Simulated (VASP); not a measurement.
# PrScO in VASP: further runs

PrScO is run at these levels: PBE; tasks: single point, relaxation of cell and atoms.

Everything below comes from runs of VASP 6.6.1. Logs are shortened: lines on timing, memory, paths and dates and some standing lists are left out, and cuts for length are marked.

### Step 1. The cell of the first run

Symmetry: Amm2, No. 38, orthorhombic system. The conventional cell has a = 5.685 Å, b = 3.530 Å, c = 6.280 Å, α = 90.00°, β = 90.00°, γ = 90.00°. Within 3.7 Å of Pr (site symmetry mm2) lie 2 O at 2.84 Å and 6 Sc at 3.51 to 3.52 Å and 6 Pr at 3.53 to 3.60 Å. Sc (site symmetry mm2) has 3 O at 2.06 to 2.07 Å within 2.7 Å. Within 2.7 Å of O (site symmetry mm2) lie 3 Sc at 2.06 to 2.07 Å.

The cell was generated, and may not be a known phase.

### Step 2. Single point, PBE, collinear spin

INCAR

```
  PREC = Accurate
  ENCUT = 600
  EDIFF = 1E-6
  ISMEAR = 0
  SIGMA = 0.1
  LREAL = False
  LASPH = True
  NELM = 200
  ALGO = Normal
  ISIF = 2
  LWAVE = False
  LCHARG = False
  ISPIN = 2
  MAGMOM = 0 1 0
  LORBIT = 11
  LMAXMIX = 6
  GGA = PE
  NBANDS = 25
  GGA_COMPAT = False
```

KPOINTS

```
regular mesh
0
Gamma
  4 6 6
```

POSCAR

```
PrScO
1.0
    5.6846462153      0.0000000000      0.0000000000
    0.0000000000      1.7650257120      3.1398974462
    0.0000000000     -1.7650257120      3.1398974462
Pr Sc O
1 1 1
Direct
    0.0000000000      0.0387917818      0.0387917818
    0.5000000000      0.7115819002      0.7115819002
    0.5000000000      0.0413315429      0.0413315429
```

Potentials or basis: VASP PAW PBE potentials, release 64 (Pr_3, Sc_sv, O), 4f in core.

Started as:

```console
$ cat potpaw_PBE.64/Pr_3/POTCAR potpaw_PBE.64/Sc_sv/POTCAR potpaw_PBE.64/O/POTCAR > POTCAR
$ mpirun -np 1 vasp_std > vasp.out
```

OUTCAR:

```text
PREC = Accurate
   ENCUT = 600
   EDIFF = 1E-6
   ISMEAR = 0
   LREAL = False
   LASPH = True
   NELM = 200
   ISIF = 2
   ISPIN = 2
   LORBIT = 11
   GGA = PE

 ion  position               nearest neighbor table
   1  0.000  0.039  0.039-   3 2.84   3 2.84   2 3.51   2 3.51   2 3.52   2 3.52   2 3.52   2 3.52

   2  0.500  0.712  0.712-   3 2.06   3 2.06   3 2.07   1 3.51   1 3.51   1 3.52   1 3.52   1 3.52
                             1 3.52
   3  0.500  0.041  0.041-   2 2.06   2 2.06   2 2.07   1 2.84   1 2.84

  LATTYP: Found a base centered orthorhombic cell.
 ALAT       =     3.5300514240
 B/A-ratio  =     1.7789528078
 C/A-ratio  =     1.6103579049

  Lattice vectors:

 A1 = (   0.0000000000,   1.7650257120,  -3.1398974462)
 A2 = (   0.0000000000,   1.7650257120,   3.1398974462)
 A3 = (   5.6846462153,   0.0000000000,   0.0000000000)

Analysis of symmetry for initial positions (statically):
=====================================================================
 Subroutine PRICEL returns:
 Original cell was already a primitive cell.

 Routine SETGRP: Setting up the symmetry group for a
 base centered orthorhombic supercell.

 Subroutine GETGRP returns: Found  4 space group operations
 (whereof  4 operations were pure point group operations)
 out of a pool of  8 trial point group operations.

The static configuration has the point symmetry C_2v.

Analysis of symmetry for dynamics (positions and initial velocities):
=====================================================================
 Subroutine PRICEL returns:
 Original cell was already a primitive cell.

 Routine SETGRP: Setting up the symmetry group for a
 base centered orthorhombic supercell.

 Subroutine GETGRP returns: Found  4 space group operations
 (whereof  4 operations were pure point group operations)
 out of a pool of  8 trial point group operations.

The dynamic configuration has the point symmetry C_2v.

Analysis of structural, dynamic, and magnetic symmetry:
=====================================================================
 Subroutine PRICEL returns:
 Original cell was already a primitive cell.

 Routine SETGRP: Setting up the symmetry group for a
 base centered orthorhombic supercell.

 Subroutine GETGRP returns: Found  4 space group operations
 (whereof  4 operations were pure point group operations)
 out of a pool of  8 trial point group operations.

[... 118 lines left out ...]
   EFERMI_NEDOS =   21; number of points for ismear=-14 and -15
   IALGO  =     38    algorithm
   IMIX   =      4    mixing-type and parameters
     AMIX     =   0.40;   BMIX     =  1.00
     AMIX_MAG =   1.60;   BMIX_MAG =  1.00
  volume/ion in A,a.u.               =      21.00       141.73
  Fermi-wavevector in a.u.,A,eV,Ry     =   1.249283  2.360803 21.234725  1.560708
  Thomas-Fermi vector in A             =   2.383331
   LORBIT       =     11    0 simple, 1 ext, 2 COOP (PROOUT), +10 PAW based schemes
   GGA     = PE    functional components
   LHFCALC =     F    Hartree Fock is set to
   AEXX    =    0.0000 exact exchange contribution
   IVDW    =     0    specifies the selected vdW correction
   LEPSILON=     F    determine dielectric tensor
   LRPA    =     F    only Hartree local field effects (RPA)
 spin polarized calculation
 Gauss-broadening in eV      SIGMA  =   0.10
  energy-cutoff  :      600.00
  volume of cell :       63.01
 maximum number of plane-waves:      2118
 NGX is ok and might be reduce to    48
   NGX = 23   NGY = 15   NGZ = 15

 number of electron      28.0000002 magnetization       0.0046012

 Free energy of the ion-electron system (eV)
  ---------------------------------------------------
  ext. energy  EPLUGINS =         0.00000000
  ---------------------------------------------------
  free energy    TOTEN  =       -21.59530610 eV

  energy without entropy =      -21.57942137  energy(sigma->0) =      -21.58736374

 E-fermi :   4.5690     XC(G=0): -10.1330

 val. band max:        4.5438506577   @ k =   0.2500   0.1667   0.1667
 cond. band min:       4.5833434894   @ k =   0.2500   0.1667  -0.0000
 fundamental gap:      0.0394928317
 Fermi energy:         4.5690065032

 spin component 1

 k-point     1 :       0.0000    0.0000    0.0000
  band No.  band energies     occupation
      1     -45.4074      1.00000
      2     -31.7608      1.00000
      3     -24.0453      1.00000
      4     -24.0434      1.00000
      5     -24.0241      1.00000
      6     -15.1876      1.00000
[... 661 lines left out ...]
     24      11.1542      0.00000
     25      13.8871      0.00000

 [... further k-points ...]

 spin component 2

 k-point     1 :       0.0000    0.0000    0.0000
  band No.  band energies     occupation
      1     -45.4066      1.00000
      2     -31.7603      1.00000
      3     -24.0446      1.00000
      4     -24.0426      1.00000
      5     -24.0231      1.00000
      6     -15.1876      1.00000
[... 661 lines left out ...]
     24      11.1556      0.00000
     25      13.7944      0.00000

 [... further k-points ...]
[... 5 lines left out ...]
  --------------------------------------------------------------------------------------
  -------------------------------------------------------------------------------------
  Total        0.2716257      0.5193246      0.0332210      0.0000000      0.0000000      0.0000000
  in kB        6.9068724     13.2053378      0.8447402      0.0000000      0.0000000      0.0000000
  external PRESSURE =       6.9856501 kB  Pullay stress =       0.0000000 kB

 VOLUME and BASIS-vectors are now :
 -----------------------------------------------------------------------------
  energy-cutoff  :      600.00
  volume of cell :       63.01
      direct lattice vectors                 reciprocal lattice vectors
     5.684646215  0.000000000  0.000000000     0.175912442  0.000000000  0.000000000
     0.000000000  1.765025712  3.139897446     0.000000000  0.283281992  0.159240870
     0.000000000 -1.765025712  3.139897446     0.000000000 -0.283281992  0.159240870

 POSITION                                       TOTAL-FORCE (eV/Angst)
 -----------------------------------------------------------------------------------
      0.00000      0.00000      0.24360         0.000000      0.000000     -0.000046
      2.84232      0.00000      4.46859         0.000000      0.000000      0.017581
      2.84232      0.00000      0.25955         0.000000      0.000000     -0.017535
 -----------------------------------------------------------------------------------
    total drift:                                0.000000      0.000000      0.000114

  FREE ENERGIE OF THE ION-ELECTRON SYSTEM (eV)
  ---------------------------------------------------
  free  energy   TOTEN  =       -21.5953061041 eV

  energy  without entropy=      -21.5794213660  energy(sigma->0) =      -21.58736374

 total charge

# of ion       s       p       d       tot
------------------------------------------
    1        2.117   5.723   0.980   8.821
    2        2.223   6.166   1.139   9.528
    3        1.562   3.473   0.000   5.035
--------------------------------------------------
tot          5.902  15.361   2.120  23.384

 magnetization (x)

# of ion       s       p       d       tot
------------------------------------------
    1        0.000   0.000   0.001   0.001
    2        0.000   0.000   0.001   0.001
    3        0.000  -0.000   0.000  -0.000
--------------------------------------------------
tot          0.000   0.000   0.001   0.002
```

OSZICAR:

```text
N       E                     dE             d eps       ncg     rms          rms(c)
DAV:   1     0.323050795260E+03    0.32305E+03   -0.14096E+04  3924   0.123E+03
DAV:   2     0.210935467733E+01   -0.32094E+03   -0.30724E+03  3943   0.378E+02
DAV:   3    -0.240430087421E+02   -0.26152E+02   -0.25265E+02  5500   0.107E+02
DAV:   4    -0.255999446751E+02   -0.15569E+01   -0.15469E+01  6318   0.240E+01
DAV:   5    -0.256325427128E+02   -0.32598E-01   -0.32498E-01  5023   0.255E+00    0.147E+01
DAV:   6    -0.217546538794E+02    0.38779E+01   -0.14661E+01  5454   0.321E+01    0.644E+00
DAV:   7    -0.216387224525E+02    0.11593E+00   -0.13427E+00  5388   0.905E+00    0.374E+00
DAV:   8    -0.216045004393E+02    0.34222E-01   -0.24189E-01  5703   0.490E+00    0.143E+00
DAV:   9    -0.215949729030E+02    0.95275E-02   -0.45188E-02  5788   0.213E+00    0.387E-01
DAV:  10    -0.215950971172E+02   -0.12421E-03   -0.31447E-03  5165   0.362E-01    0.164E-01
DAV:  11    -0.215952958589E+02   -0.19874E-03   -0.12315E-03  5292   0.304E-01    0.622E-02
DAV:  12    -0.215953069969E+02   -0.11138E-04   -0.83428E-05  4845   0.691E-02    0.215E-02
DAV:  13    -0.215953062992E+02    0.69771E-06   -0.21066E-05  5296   0.494E-02    0.123E-02
DAV:  14    -0.215953061041E+02    0.19503E-06   -0.29332E-06  4131   0.126E-02
   1 F= -.21595306E+02 E0= -.21587364E+02  d E =-.158847E-01  mag=     0.0029
```

Wall time 2.5 min (1 thread of Intel Xeon Platinum 8259CL at 2.50GHz (Skylake/Cascade Lake), shared host); peak memory 0.31 GiB.

What came out:

| Property | Result |
| --- | --- |
| Free energy | -21.5953 eV |
| Pressure | 0.7 GPa |
| Largest force | 0.018 eV/Å |
| Band gap on the k mesh | zero (filled and empty bands overlap) |
| Net moment | 0.00 μB per cell |
| Valence electrons inside the program's atomic spheres | Pr 8.82; Sc 9.53; O 5.04 |

Forces in eV/Å, atoms in the order of the input:
```
Pr   0.000  0.000  0.000
Sc   0.000  0.000  0.018
O    0.000  0.000 -0.018
```

Caveat: the magnetic or orbital state may not be the lowest; the moments typed at the start vanished in this run; spin-orbit coupling is left out, which moves the levels of the heavy elements; the 4f electrons are frozen in the core, so they carry no moment and show no levels.

[end of part 1 of 2]

The gap in the log of VASP goes by the Fermi energy; the results here count the filled bands.